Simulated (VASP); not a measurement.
# Si4BW (P4/mmm) in VASP: further runs, part 2 of 3

VASP 6.6.1. The steps go on from the part before.

**3. Single point, PBE**

Contents of INCAR:

```
SYSTEM = Si4BW
PREC     = Accurate       ! precision mode
ENCUT    = 520            ! plane-wave cutoff, eV
EDIFF    = 1E-7           ! SCF threshold, eV
ISMEAR   = 0              ! smearing method
SIGMA    = 0.1            ! smearing width, eV
LREAL    = .FALSE.        ! projectors in reciprocal space
LASPH    = .TRUE.         ! aspherical terms in the spheres
NELM     = 60             ! most SCF steps
ALGO     = Normal         ! electronic algorithm
ISIF     = 2              ! what is computed and relaxed
LWAVE    = .FALSE.        ! write WAVECAR
LCHARG   = .FALSE.        ! write CHGCAR
GGA      = PE             ! functional
NBANDS   = 26             ! bands
```

Contents of KPOINTS:

```
regular mesh
0
G
  4 4 4
  0 0 0
```

Contents of POSCAR:

```
Si4BW
1.0
    3.8268675500      0.0000000000      0.0000000000
    0.0000000000      3.8268675500      0.0000000000
    0.0000000000      0.0000000000      5.7571743500
Si B W
4 1 1
Direct
    0.2264615300      0.2264615300      0.0000000000
    0.7735384700      0.7735384700      0.0000000000
    0.7735384700      0.2264615300      0.0000000000
    0.2264615300      0.7735384700      0.0000000000
    0.5000000000      0.5000000000      0.0000000000
    0.0000000000      0.0000000000      0.5000000000
```

Potentials or basis: VASP PAW PBE potentials, release 64 (Si, B, W_sv).

Started as:

```console
cat potpaw_PBE.64/Si/POTCAR potpaw_PBE.64/B/POTCAR potpaw_PBE.64/W_sv/POTCAR > POTCAR
mpirun -np 1 vasp_std > vasp.out
```

OUTCAR:

```text
SYSTEM = Si4BW
   PREC = Accurate
   ENCUT = 520
   EDIFF = 1E-7
   ISMEAR = 0
   LREAL = .FALSE.
   LASPH = .TRUE.
   NELM = 60
   ISIF = 2
   GGA = PE

 ion  position               nearest neighbor table
   1  0.226  0.226  0.000-   5 1.48   4 1.73   3 1.73   4 2.09   3 2.09   2 2.45   2 2.72   2 2.72
                             2 2.96   6 3.13   6 3.13
   2  0.774  0.774  0.000-   5 1.48   4 1.73   3 1.73   3 2.09   4 2.09   1 2.45   1 2.72   1 2.72
                             1 2.96   6 3.13   6 3.13
   3  0.774  0.226  0.000-   5 1.48   2 1.73   1 1.73   2 2.09   1 2.09   4 2.45   4 2.72   4 2.72
[... 725 lines left out ...]
  -------------------------------------------------------------------------------------
  Total      129.0606897    129.0606897    -13.5878790      0.0000000      0.0000000      0.0000000
  in kB     2452.4960674   2452.4960674   -258.2058091      0.0000000      0.0000000      0.0000000
  external PRESSURE =    1548.9287752 kB  Pullay stress =       0.0000000 kB

 VOLUME and BASIS-vectors are now :
 -----------------------------------------------------------------------------
  energy-cutoff  :      520.00
  volume of cell :       84.31
      direct lattice vectors                 reciprocal lattice vectors
     3.826867550  0.000000000  0.000000000     0.261310324  0.000000000  0.000000000
     0.000000000  3.826867550  0.000000000     0.000000000  0.261310324  0.000000000
     0.000000000  0.000000000  5.757174350     0.000000000  0.000000000  0.173696320

 POSITION                                       TOTAL-FORCE (eV/Angst)
 -----------------------------------------------------------------------------------
      0.86664      0.86664      0.00000         4.600090      4.600090      0.000000
      2.96023      2.96023      0.00000        -4.600090     -4.600090      0.000000
      2.96023      0.86664      0.00000        -4.600090      4.600090     -0.000000
      0.86664      2.96023      0.00000         4.600090     -4.600090      0.000000
      1.91343      1.91343      0.00000        -0.000000      0.000000      0.000000
      0.00000      0.00000      2.87859        -0.000000      0.000000      0.000000
 -----------------------------------------------------------------------------------
    total drift:                                0.000000     -0.000000      0.000000

  FREE ENERGIE OF THE ION-ELECTRON SYSTEM (eV)
  ---------------------------------------------------
  free  energy   TOTEN  =        -2.0214698600 eV

  energy  without entropy=       -1.9986119707  energy(sigma->0) =       -2.01004092
```

OSZICAR:

```text
N       E                     dE             d eps       ncg     rms          rms(c)
DAV:   1     0.248077214145E+03    0.24808E+03   -0.16273E+04  1032   0.117E+03
DAV:   2    -0.192876239333E+02   -0.26736E+03   -0.25018E+03  1126   0.317E+02
DAV:   3    -0.333078371233E+02   -0.14020E+02   -0.13206E+02  1256   0.681E+01
DAV:   4    -0.336200099656E+02   -0.31217E+00   -0.30975E+00  1190   0.102E+01
DAV:   5    -0.336289245970E+02   -0.89146E-02   -0.89030E-02  1336   0.166E+00    0.296E+01
DAV:   6    -0.221187148029E+02    0.11510E+02   -0.14524E+02  1206   0.451E+01    0.278E+01
DAV:   7    -0.334270278297E+01    0.18776E+02   -0.51626E+01  1076   0.402E+01    0.128E+01
DAV:   8    -0.209825119056E+01    0.12445E+01   -0.47108E+00  1070   0.105E+01    0.419E+00
DAV:   9    -0.202701585401E+01    0.71235E-01   -0.43407E-01  1118   0.323E+00    0.124E+00
DAV:  10    -0.202225027767E+01    0.47656E-02   -0.21630E-02  1146   0.795E-01    0.598E-01
DAV:  11    -0.202186116554E+01    0.38911E-03   -0.67128E-03  1098   0.362E-01    0.209E-01
DAV:  12    -0.202148719877E+01    0.37397E-03   -0.16459E-03  1148   0.168E-01    0.776E-02
DAV:  13    -0.202146998538E+01    0.17213E-04   -0.13628E-04  1084   0.530E-02    0.311E-02
DAV:  14    -0.202147095104E+01   -0.96567E-06   -0.31964E-05  1116   0.244E-02    0.101E-02
DAV:  15    -0.202147015334E+01    0.79771E-06   -0.35927E-06  1104   0.926E-03    0.432E-03
DAV:  16    -0.202146974876E+01    0.40458E-06   -0.27275E-07  1044   0.260E-03    0.111E-03
DAV:  17    -0.202146986261E+01   -0.11385E-06   -0.41216E-08   594   0.844E-04    0.737E-04
DAV:  18    -0.202146986005E+01    0.25557E-08   -0.67876E-09   554   0.423E-04
   1 F= -.20214699E+01 E0= -.20100409E+01  d E =-.228579E-01
```

stdout:

```text
POSCAR found type information on POSCAR SiB W
 POSCAR found :  3 types and       6 ions
 scaLAPACK will be used
 LDA part: xc-table for (Slater+PW92), standard interpolation
 POSCAR, INCAR and KPOINTS ok, starting setup
 FFT: planning ... GRIDC
 FFT: planning ... GRID_SOFT
 FFT: planning ... GRID
 WAVECAR not read
 entering main loop
```

Wall time 30 s (1 thread of Intel Xeon Platinum 8488C (Sapphire Rapids), shared host); peak memory 0.2 GiB.

What came out:

- Free energy: -2.0215 eV
- Pressure: 154.9 GPa
- Largest force: 6.506 eV/Å
- Band gap on the k mesh: zero (an odd number of electrons rules out a gap without spin polarisation)

Forces on the atoms (eV/Å):
```
Si   4.600  4.600  0.000
Si  -4.600 -4.600  0.000
Si  -4.600  4.600  0.000
Si   4.600 -4.600  0.000
B    0.000  0.000  0.000
W    0.000  0.000  0.000
```

Caveat: the k points lie up to 0.41 Å⁻¹ apart, too coarse for converged energies and pressures of a metal; spin-orbit coupling is left out, which moves the levels of the heavy elements; an odd number of electrons without spin polarisation forces a metal; a magnetic or distorted state may lie lower.

**4. Single point, PBE**

Contents of INCAR:

```
PREC = Accurate ; ENCUT = 520
EDIFF = 1E-6 ; ISMEAR = 0
SIGMA = 0.1 ; LREAL = F
LASPH = T ; NELM = 60
ALGO = Normal ; ISIF = 2
LWAVE = F ; LCHARG = F
GGA = PE ; NBANDS = 26
```

Contents of KPOINTS:

```
Automatic mesh
0
Gamma
  4 4 4
```

Contents of POSCAR:

```
Si4BW
1.0
    5.5465750546      0.0000000000      0.0000000000
    0.0000000000      5.5465750546      0.0000000000
    0.0000000000      0.0000000000      3.0981210812
Si B W
4 1 1
Direct
    0.2494885111      0.2494885111      0.0000000000
    0.7505114889      0.7505114889      0.0000000000
    0.7505114889      0.2494885111      0.0000000000
    0.2494885111      0.7505114889      0.0000000000
    0.5000000000      0.5000000000      0.0000000000
    0.0000000000      0.0000000000      0.5000000000
```

Potentials or basis: VASP PAW PBE potentials, release 64 (Si, B, W_sv).

Started as:

```console
cat potpaw_PBE.64/Si/POTCAR potpaw_PBE.64/B/POTCAR potpaw_PBE.64/W_sv/POTCAR > POTCAR
mpirun -np 1 vasp_std > vasp.out
```

OUTCAR:

```text
PREC = Accurate
   ENCUT = 520
   EDIFF = 1E-6
   ISMEAR = 0
   LREAL = F
   LASPH = T
   NELM = 60
   ISIF = 2
   GGA = PE

 ion  position               nearest neighbor table
   1  0.249  0.249  0.000-   5 1.97   6 2.50   6 2.50   4 2.77   3 2.77   4 2.78   3 2.78
   2  0.751  0.751  0.000-   5 1.97   6 2.50   6 2.50   4 2.77   3 2.77   3 2.78   4 2.78
   3  0.751  0.249  0.000-   5 1.97   6 2.50   6 2.50   2 2.77   1 2.77   2 2.78   1 2.78
   4  0.249  0.751  0.000-   5 1.97   6 2.50   6 2.50   2 2.77   1 2.77   2 2.78   1 2.78
   5  0.500  0.500  0.000-   1 1.97   2 1.97   3 1.97   4 1.97
   6  0.000  0.000  0.500-   1 2.50   2 2.50   3 2.50   4 2.50   1 2.50   2 2.50   3 2.50   4 2.50

  LATTYP: Found a simple tetragonal cell.
 ALAT       =     5.5465750546
 C/A-ratio  =     0.5585647090

  Lattice vectors:

 A1 = (   5.5465750546,   0.0000000000,   0.0000000000)
 A2 = (   0.0000000000,   5.5465750546,   0.0000000000)
 A3 = (   0.0000000000,   0.0000000000,   3.0981210812)

Analysis of symmetry for initial positions (statically):
=====================================================================
 Subroutine PRICEL returns:
 Original cell was already a primitive cell.

 Routine SETGRP: Setting up the symmetry group for a
 simple tetragonal supercell.

 Subroutine GETGRP returns: Found 16 space group operations
 (whereof 16 operations were pure point group operations)
 out of a pool of 16 trial point group operations.

The static configuration has the point symmetry D_4h.

Analysis of symmetry for dynamics (positions and initial velocities):
=====================================================================
 Subroutine PRICEL returns:
 Original cell was already a primitive cell.

 Routine SETGRP: Setting up the symmetry group for a
 simple tetragonal supercell.

 Subroutine GETGRP returns: Found 16 space group operations
 (whereof 16 operations were pure point group operations)
 out of a pool of 16 trial point group operations.

The dynamic configuration has the point symmetry D_4h.

 Subroutine INISYM returns: Found 16 space group operations
 (whereof 16 operations are pure point group operations),
 and found     1 'primitive' translations

----------------------------------------------------------------------------------------

                                     Primitive cell

  volume of cell :      95.3121

  direct lattice vectors                    reciprocal lattice vectors
     5.546575055  0.000000000  0.000000000     0.180291439  0.000000000  0.000000000
     0.000000000  5.546575055  0.000000000     0.000000000  0.180291439  0.000000000
     0.000000000  0.000000000  3.098121081     0.000000000  0.000000000  0.322776281

  length of vectors
     5.546575055  5.546575055  3.098121081     0.180291439  0.180291439  0.322776281

  position of ions in fractional coordinates (direct lattice)
     0.249488511  0.249488511  0.000000000
     0.750511489  0.750511489  0.000000000
     0.750511489  0.249488511  0.000000000
     0.249488511  0.750511489  0.000000000
     0.500000000  0.500000000  0.000000000
     0.000000000  0.000000000  0.500000000

  ion indices of the primitive-cell ions
   primitive index   ion index
                 1           1
                 2           2
                 3           3
                 4           4
                 5           5
[... 32 lines left out ...]
  0.500000  0.000000  0.000000      2.000000
  0.250000  0.250000  0.000000      4.000000
  0.500000  0.250000  0.000000      4.000000
  0.500000  0.500000  0.000000      1.000000
[... 10 lines left out ...]
  0.500000  0.250000  0.500000      4.000000
  0.500000  0.500000  0.500000      1.000000
   k-points           NKPTS =     18   k-points in BZ     NKDIM =     18   number of bands    NBANDS=     26
   number of dos      NEDOS =    301   number of ions     NIONS =      6
   total plane-waves  NPLWV =  42336
   dimension x,y,z NGX =    42 NGY =   42 NGZ =   24
   dimension x,y,z NGXF=    84 NGYF=   84 NGZF=   48
   ions per type =               4   1   1
   NGX,Y,Z   is equivalent  to a cutoff of  12.59, 12.59, 12.88 a.u.
   NGXF,Y,Z  is equivalent  to a cutoff of  25.18, 25.18, 25.76 a.u.
 SYSTEM =  unknown system
   PREC   = accura    normal or accurate (medium, high low for compatibility)
   ISTART =      0    job   : 0-new  1-cont  2-samecut
   ICHARG =      2    charge: 1-file 2-atom 10-const
   ISPIN  =      1    spin polarized calculation?
   LNONCOLLINEAR =      F non collinear calculations
   LSORBIT =      F    spin-orbit coupling
   LASPH  =      T    aspherical Exc in radial PAW
   ENCUT  =  520.0 eV  38.22 Ry    6.18 a.u.  10.31 10.31  5.76*2*pi/ulx,y,z
   NELM   =     60;   NELMIN=  2; NELMDL= -5     # of ELM steps
   EDIFF  = 0.1E-05   stopping-criterion for ELM
   LREAL  =      F    real-space projection
   EDIFFG = 0.1E-04   stopping-criterion for IOM
   NSW    =      0    number of steps for IOM
   IBRION =     -1    ionic relax: 0-MD 1-quasi-New 2-CG
   NFREE  =      0    steps in history (QN), initial steepest desc. (CG)
   ISIF   =      2    stress and relaxation
   ISYM   =      2    0-nonsym 1-usesym 2-fastsym
   POTIM  = 0.5000    time-step for ionic-motion
   TEBEG  =    0.0;   TEEND  =   0.0 temperature during run
   PSTRESS=    0.0 pullay stress
   NELECT =      33.0000    total number of electrons
   NUPDOWN=      -1.0000    fix difference up-down
   EMIN   =  10.00;   EMAX   =-10.00  energy-range for DOS
   EFERMI =   0.00;   METHOD = LEGACY
   ISMEAR =     0;   SIGMA  =   0.10  broadening in eV -4-tet -1-fermi 0-gaus
   EFERMI_NEDOS =   21; number of points for ismear=-14 and -15
   IALGO  =     38    algorithm
   IMIX   =      4    mixing-type and parameters
     AMIX     =   0.40;   BMIX     =  1.00
     AMIX_MAG =   1.60;   BMIX_MAG =  1.00
  volume/ion in A,a.u.               =      15.89       107.20
  Fermi-wavevector in a.u.,A,eV,Ry     =   1.149556  2.172346 17.979809  1.321479
  Thomas-Fermi vector in A             =   2.286225
   LORBIT       =      0    0 simple, 1 ext, 2 COOP (PROOUT), +10 PAW based schemes
   GGA     = PE    functional components
   LHFCALC =     F    Hartree Fock is set to
   AEXX    =    0.0000 exact exchange contribution
   IVDW    =     0    specifies the selected vdW correction
   LEPSILON=     F    determine dielectric tensor
   LRPA    =     F    only Hartree local field effects (RPA)
 non-spin polarized calculation
 Gauss-broadening in eV      SIGMA  =   0.10
  energy-cutoff  :      520.00
  volume of cell :       95.31
 maximum number of plane-waves:      2596
 NGX is ok and might be reduce to    42

 number of electron      32.9999998 magnetization

 Free energy of the ion-electron system (eV)
  ---------------------------------------------------
  ext. energy  EPLUGINS =         0.00000000
  ---------------------------------------------------
  free energy    TOTEN  =       -38.42987878 eV

  energy without entropy =      -38.41264289  energy(sigma->0) =      -38.42126083

 E-fermi :   7.5809     XC(G=0): -10.7313

 val. band max:        7.5793313569   @ k =   0.2500   0.2500   0.2500
 cond. band min:       7.6714112947   @ k =   0.2500   0.0000   0.0000
 fundamental gap:      0.0920799378
 Fermi energy:         7.5808905869

 k-point     1 :       0.0000    0.0000    0.0000
  band No.  band energies     occupation
      1     -65.6611      2.00000
      2     -30.0198      2.00000
      3     -30.0198      2.00000
      4     -29.9328      2.00000
      5      -5.2499      2.00000
      6      -1.3619      2.00000
[... 511 lines left out ...]
     25      13.3201      0.00000
     26      13.9938      0.00000

------------------------ aborting loop because EDIFF is reached ----------------------------------------

  FORCE on cell =-STRESS in cart. coord.  units (eV):
  Direction    XX          YY          ZZ          XY          YZ          ZX
  --------------------------------------------------------------------------------------
  -------------------------------------------------------------------------------------
  Total        0.0910547      0.0910547      0.0841087      0.0000000      0.0000000      0.0000000
  in kB        1.5306101      1.5306101      1.4138498      0.0000000      0.0000000      0.0000000
  external PRESSURE =       1.4916900 kB  Pullay stress =       0.0000000 kB

 VOLUME and BASIS-vectors are now :
 -----------------------------------------------------------------------------
  energy-cutoff  :      520.00
  volume of cell :       95.31
      direct lattice vectors                 reciprocal lattice vectors
     5.546575055  0.000000000  0.000000000     0.180291439  0.000000000  0.000000000
     0.000000000  5.546575055  0.000000000     0.000000000  0.180291439  0.000000000
     0.000000000  0.000000000  3.098121081     0.000000000  0.000000000  0.322776281

 POSITION                                       TOTAL-FORCE (eV/Angst)
 -----------------------------------------------------------------------------------
      1.38381      1.38381      0.00000         0.014776      0.014776      0.000000
      4.16277      4.16277      0.00000        -0.014776     -0.014776     -0.000000
      4.16277      1.38381      0.00000        -0.014776      0.014776     -0.000000
      1.38381      4.16277      0.00000         0.014776     -0.014776      0.000000
      2.77329      2.77329      0.00000         0.000000      0.000000      0.000000
      0.00000      0.00000      1.54906         0.000000      0.000000      0.000000
 -----------------------------------------------------------------------------------
    total drift:                               -0.000000     -0.000000      0.000000

  FREE ENERGIE OF THE ION-ELECTRON SYSTEM (eV)
  ---------------------------------------------------
  free  energy   TOTEN  =       -38.4298787791 eV

  energy  without entropy=      -38.4126428890  energy(sigma->0) =      -38.42126083
```

stdout:

```text
POSCAR found type information on POSCAR SiB W
 POSCAR found :  3 types and       6 ions
 scaLAPACK will be used
 LDA part: xc-table for (Slater+PW92), standard interpolation
 POSCAR, INCAR and KPOINTS ok, starting setup
 FFT: planning ... GRIDC
 FFT: planning ... GRID_SOFT
 FFT: planning ... GRID
 WAVECAR not read
 entering main loop
```

Run time: 28 s. Hardware: 1 thread of Intel Xeon Platinum 8488C (Sapphire Rapids), shared host; peak memory 0.21 GiB.

What came out:

```yaml
Free_energy: -38.4299 eV
Pressure: 0.1 GPa
Largest_force: 0.021 eV/Å
Band_gap_on_the_k_mesh: zero (an odd number of electrons rules out a gap without spin polarisation)
```

Forces in eV/Å, atoms in the order of the input:
```
Si   0.015  0.015  0.000
Si  -0.015 -0.015  0.000
Si  -0.015  0.015  0.000
Si   0.015 -0.015  0.000
B    0.000  0.000  0.000
W    0.000  0.000  0.000
```

Caveat: the k points lie up to 0.51 Å⁻¹ apart, too coarse for converged energies and pressures of a metal; spin-orbit coupling is left out, which moves the levels of the heavy elements; an odd number of electrons without spin polarisation forces a metal; a magnetic or distorted state may lie lower.

(Part 2 of 3 ends here.)

The gap in the log of VASP goes by the Fermi energy; the results here count the filled bands.